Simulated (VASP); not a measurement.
Here is a VASP 6.6.1 calculation.

The input INCAR:

```
PREC = Accurate ; ENCUT = 500
EDIFF = 1E-6 ; ISMEAR = 0
SIGMA = 0.2 ; LREAL = False
LASPH = True ; NELM = 200
ALGO = Normal ; ISIF = 2
LWAVE = False ; LCHARG = True
GGA = PE ; LELF = True
LVHAR = True ; NBANDS = 38
GGA_COMPAT = False ; LMAXMIX = 6
```

File KPOINTS:

```
Automatic mesh
0
Gamma
  4 4 2
```

File POSCAR:

```
SmTa3Cl2
1.0
    4.9497847373      0.0000000034      0.0000000000
   -2.4748923716      4.2866393241      0.0000000000
    0.0000000000      0.0000000000      6.0157478797
Sm Ta Cl
1 3 2
Direct
    0.0000000000      0.0000000000      0.0000000000
    0.0000000000      0.0000000000      0.5000000000
    0.6666666667      0.3333333333      0.0000000000
    0.6666666667      0.3333333333      0.5000000000
    0.3333333333      0.6666666667      0.2479535648
    0.3333333333      0.6666666667      0.7520464352
```

Potentials or basis: VASP PAW PBE potentials, release 64 (Sm_3, Ta_pv, Cl), 4f in core.

Launch:

```console
$ cat potpaw_PBE.64/Sm_3/POTCAR potpaw_PBE.64/Ta_pv/POTCAR potpaw_PBE.64/Cl/POTCAR > POTCAR
$ mpirun -np 1 vasp_std > vasp.out
```

Problem. Estimate the pressure.

Solution. 0.2 GPa.

Problem. Predict the largest force.

Solution. 0.024 eV/Å.

Forces on the atoms (eV/Å):
```
Sm   0.000  0.000  0.000
Ta   0.000  0.000  0.000
Ta   0.000  0.000  0.000
Ta   0.000  0.000  0.000
Cl   0.000  0.000  0.024
Cl   0.000  0.000 -0.024
```

Caveat: the k points lie up to 0.52 Å⁻¹ apart; spin-orbit coupling is left out, which moves the levels of the heavy elements; the 4f electrons are frozen in the core, so they carry no moment and show no levels; the run has no spin polarisation. Spin polarisation is off, so any magnetic state and its effect on volume and gap are missing.

The PBE single point behind this (6 atoms in its input) took 40 s on one MPI rank of Intel Xeon Platinum 8259CL (Skylake/Cascade Lake). The host was shared with other jobs.
